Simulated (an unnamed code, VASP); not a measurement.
**One calculation of TaC, two programs**

INCAR

```
PREC = Accurate
ENCUT = 600
EDIFF = 1E-6
ISMEAR = -1
SIGMA = 0.05
LREAL = F
LASPH = T
NELM = 120
ALGO = Normal
ISIF = 2
LWAVE = F
LCHARG = F
GGA = PE
NBANDS = 14
GGA_COMPAT = F
```

File KPOINTS:

```
regular mesh
0
Gamma
  10 10 10
```

The input POSCAR:

```
TaC
1.0
    0.0000000000      2.2230000000      2.2230000000
    2.2230000000      0.0000000000      2.2230000000
    2.2230000000      2.2230000000      0.0000000000
Ta C
1 1
Direct
    0.0000000000      0.0000000000      0.0000000000
    0.5000000000      0.5000000000      0.5000000000
```

The input input.yaml:

```yaml
crystal:
  lattice:
    - [0.0, 2.223, 2.223]
    - [2.223, 0.0, 2.223]
    - [2.223, 2.223, 0.0]
  atoms:
    - { symbol: Ta, position: [0.0, 0.0, 0.0] }
    - { symbol: C, position: [0.5, 0.5, 0.5] }
kpoints:
  mp_grid: { grid: [10, 10, 10] }
scf:
  occupations: { method: fermi_dirac, width: 0.05 }
hamiltonian:
  xc: pbe
  pseudopotentials: { kind: all_electron, datasets: crystal }
output:
  forces: true
  stress: true
  eigenvalues: true
  dos: { projected: false, de: 0.2, e_range: [-14, 6] }
  elf: true
  volumetric_format: npy
```

Alike in both runs: functional PBE; k mesh 10 × 10 × 10; occupations fermi-dirac, width 0.05 eV; no spin polarisation.

```csv
,VASP,unnamed code
version,VASP 6.6.1,unnamed code
potentials or method,"VASP PAW PBE potentials, release 64 (Ta_pv, C), cutoff 600 eV",all-electron PAW datasets made for the crystal
task,single point,density of states
```

The unnamed code gave:

```
gap on the k mesh at the Fermi level (eV) : none
pressure (GPa)                            : 6.5
```

Problem. What did VASP give for the same quantities?

Solution. gap on the k mesh at the Fermi level (eV): none; pressure (GPa): 7.3.

A gap of «none» marks a metal or a gap that the smearing closes. The unnamed code ran all-electron here, and VASP with PAW potentials.

Neither program's run includes spin-orbit coupling. Noted on the unnamed code's run: the program warned that the printed levels may be off, so bands, gaps and densities of states are rough.

Run times:

- unnamed code: 8.5 s of wall time on 1 thread of an Arm Neoverse V1, started by `dft run input.yaml --threads 1 --pin off --max-ram 3072MiB --backend cpu --events-out ev --progress --plain --runs-dir out`.

Each time is that of a single run on a host shared with other jobs, which can slow it. A time includes anything else that the run computed. The unnamed code was a development build.
